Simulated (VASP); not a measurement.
Here is a VASP 6.6.1 calculation.

File INCAR:

```
PREC = Accurate
ENCUT = 700
EDIFF = 1E-6
ISMEAR = 0
SIGMA = 0.1
LREAL = F
LASPH = T
NELM = 120
ALGO = Normal
ISIF = 2
LWAVE = F
LCHARG = T
GGA = PE
IVDW = 12
LELF = T
LVHAR = T
NBANDS = 38
GGA_COMPAT = F
```

Contents of KPOINTS:

```
Automatic mesh
0
Gamma
  8 8 12
```

The input POSCAR:

```
IrO2
1.0
    4.5028305750      0.0000000000      0.0000000000
    0.0000000000      4.5028305750      0.0000000000
    0.0000000000      0.0000000000      3.1721407595
Ir O
2 4
Direct
    0.0000000000      0.0000000000      0.0000000000
    0.5000000000      0.5000000000      0.5000000000
    0.3085190921      0.3085190921      0.0000000000
    0.1914809079      0.8085190921      0.5000000000
    0.6914809079      0.6914809079      0.0000000000
    0.8085190921      0.1914809079      0.5000000000
```

Potentials or basis: VASP PAW PBE potentials, release 64 (Ir_sv_GW, O).

The run is started by

```bash
$ cat potpaw_PBE.64/Ir_sv_GW/POTCAR potpaw_PBE.64/O/POTCAR > POTCAR
$ mpirun -np 1 vasp_std > vasp.out
```

(1) Predict the band gap on the k mesh.

(2) Estimate the pressure.

(3) What does it give for the largest force?

(4) Estimate the dispersion energy per atom.

Answers

(1) zero (bands 29 and 30 overlap by 1.34 eV).

(2) -0.3 GPa.

(3) 0.007 eV/Å.

(4) -0.247 eV.

Caveat: spin-orbit coupling is left out, which moves the levels of the heavy elements.

Run time: the PBE+D3(BJ) single point behind this (6 atoms in its input) took 11 min of wall time on one MPI rank of AMD EPYC 7571. The host was shared with other jobs, which can slow a run.
